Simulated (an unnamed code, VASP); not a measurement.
**Two plane-wave programs on Cd4SeS3**

```xyz
8
Lattice="4.2418 0.0000 0.0000 0.0000 4.2418 0.0000 0.0000 0.0000 11.9615" Properties=species:S:1:pos:R:3 pbc="T T T"
Cd    2.1209    0.0000    7.4354
Cd    0.0000    2.1209   10.3535
Cd    2.1209    0.0000    1.6080
Cd    0.0000    2.1209    4.5261
Se    0.0000    0.0000    0.0000
S     2.1209    2.1209    3.0689
S     0.0000    0.0000    5.9807
S     2.1209    2.1209    8.8926
```

Alike in both runs: functional PBE; k mesh 6 × 6 × 4; occupations gaussian, width 0.02 eV; no spin polarisation.

The unnamed code relaxed the structure, and its values are those at the end. VASP's run is a single point on that final structure, the one shown.

|  | VASP | unnamed code |
| --- | --- | --- |
| version | VASP 6.6.1 | unnamed code |
| potentials or method | VASP PAW PBE potentials, release 64 (Cd, Se, S) | scalar-relativistic, plane waves, PAW |
| plane-wave cutoff (eV) | 520 | 420 |
| valence electrons in the cell | 72 | 114 |

VASP gave:

```
gap on the k mesh at the Fermi level (eV) : 0.84
least direct gap on the mesh (eV)         : 0.84
pressure (GPa)                            : 0.3
```

Q: Estimate the unnamed code's values.

A: gap on the k mesh at the Fermi level (eV): 0.84; least direct gap on the mesh (eV): 0.84; pressure (GPa): 0.0.

The functional is the same, so the differences come from potentials, cutoffs and numerics. VASP's potentials hold 72 valence electrons a cell and the unnamed code's 114, so a difference there can come from the potentials and not from the codes.

Run times:

|  | unnamed code | VASP |
| --- | --- | --- |
| wall time | 20 s | not given |
| run on | 4 threads | 1 core |
| processor | Arm Neoverse V2 | Intel Xeon 6975P-C (Granite Rapids) |
| launch command | `dft run input.yaml --threads 4 --pin off --max-ram 8192MiB --backend cpu --events-out ev --progress --plain --runs-dir out` | `mpirun -np 1 vasp_std > vasp.out` |

Each time is that of a single run on a host shared with other jobs, which can slow it. The unnamed code's time covers its whole relaxation, of 2 steps. The unnamed code was a development build.
